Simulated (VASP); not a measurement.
SnS2: single point with PBE+D3(BJ)

Slab: SnS2, a slab with vacuum.

```
CELL_PARAMETERS angstrom
3.73800 0.00000 0.00000
-1.86900 3.23720 0.00000
0.00000 0.00000 31.91554
ATOMIC_POSITIONS crystal
S 0.00000 0.00000 0.44988
S 0.66667 0.33333 0.55015
Sn 0.33333 0.66667 0.50001
```

| Quantity | Value |
| --- | --- |
| Program | VASP 6.6.1 |
| Task | single point |
| Functional | PBE |
| Dispersion | D3(BJ) |
| Potentials or basis | VASP PAW PBE potentials, release 64 (S, Sn_d) |
| Cutoff | 400 eV |
| k mesh | 9 × 9 × 1 |
| Occupations | gaussian, width 0.02 eV |
| Spin | no spin polarisation |
| Dipole correction | yes |
| Further INCAR settings | ALGO = Normal; EDIFF = 1e-06; NBANDS = 20; NELMDL = -8 |

| Item | Value |
| --- | --- |
| Largest force | 1.287 eV/Å |
| Band gap on the k mesh | 1.20 eV, indirect (least direct gap 1.49 eV) |
| Dispersion energy per atom | -0.217 eV |
| Ionisation potential of the upper face | 6.64 eV |

Forces on the atoms (eV/Å):
```
S    0.000  0.000  1.287
S    0.000  0.000 -1.287
Sn   0.000  0.000  0.000
```

Levels at points of the mesh, in eV from the valence-band top:
```tsv
k point	band 10	band 11	band 12	band 13	band 14	band 15	band 16	band 17
(0.00, 0.00, 0.00)	-0.34	-0.34	-0.04	-0.04	1.89	3.78	5.28	5.28
```

Wall time 58 s on 1 thread of Intel(R) Xeon(R) 6975P-C (Granite Rapids), on a shared host, peak memory 0.36 GiB.

Caveat: spin-orbit coupling is left out, which moves the levels of the heavy elements.
